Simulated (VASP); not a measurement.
Crystal: Zr2N.

```
CELL_PARAMETERS angstrom
5.41300 0.00000 0.00000
0.00000 5.41300 0.00000
0.00000 0.00000 3.30779
ATOMIC_POSITIONS crystal
Zr 0.29613 0.29613 0.00000
Zr 0.70387 0.70387 0.00000
Zr 0.79613 0.20387 0.50000
Zr 0.20387 0.79613 0.50000
N 0.00000 0.00000 0.00000
N 0.50000 0.50000 0.50000
```

```yaml
Program: VASP 6.6.1
Task: relaxation of cell and atoms
Functional: PBEsol
Potentials_or_basis: VASP PAW PBE potentials, release 64 (Zr_sv, N)
Cutoff: 600 eV
k_mesh: 8 × 8 × 10
Occupations: gaussian, width 0.1 eV
Spin: no spin polarisation
```

At the start: pressure -4.7 GPa; volume 16.15 Å³/atom.

Task: Where does the relaxation end?

Result: Over 5 steps the energy falls by 6.3 meV/atom and the volume is 15.74 Å³/atom (-2.6 %); space group P4_2/mnm (No. 136, to 0.1 Å) before and after.

The path:
| step | energy change (eV) | largest force (eV/Å) | pressure (GPa) | volume (Å³) |
| --- | --- | --- | --- | --- |
| 1 | 0.0000 | 0.0586 | -4.70 | 96.92 |
| 2 | 0.0741 | 0.1468 | 9.12 | 90.42 |
| 3 | -0.0375 | 0.0061 | -0.05 | 94.48 |
| 4 | -0.0375 | 0.0074 | 0.04 | 94.43 |
| 5 | -0.0375 | 0.0010 | 0.03 | 94.44 |

Final structure:
```
Zr N
1.0
     5.37136    0.00000    0.00000
     0.00000    5.37136    0.00000
     0.00000    0.00000    3.27320
Zr N
4 2
Direct
  0.29622 0.29622 0.00000
  0.70378 0.70378 0.00000
  0.79622 0.20378 0.50000
  0.20378 0.79622 0.50000
  0.00000 0.00000 0.00000
  0.50000 0.50000 0.50000
```

Caveat: the PAW data sets were made with another functional, which shifts forces and pressure a little.

Timing: the PBEsol cell relaxation behind this (6 atoms in its input) needed 11 min on one MPI rank of Intel Xeon Platinum 8488C (Sapphire Rapids). Launch command: `mpirun -np 1 vasp_std > vasp.out`. The host was shared, so the time is rough.
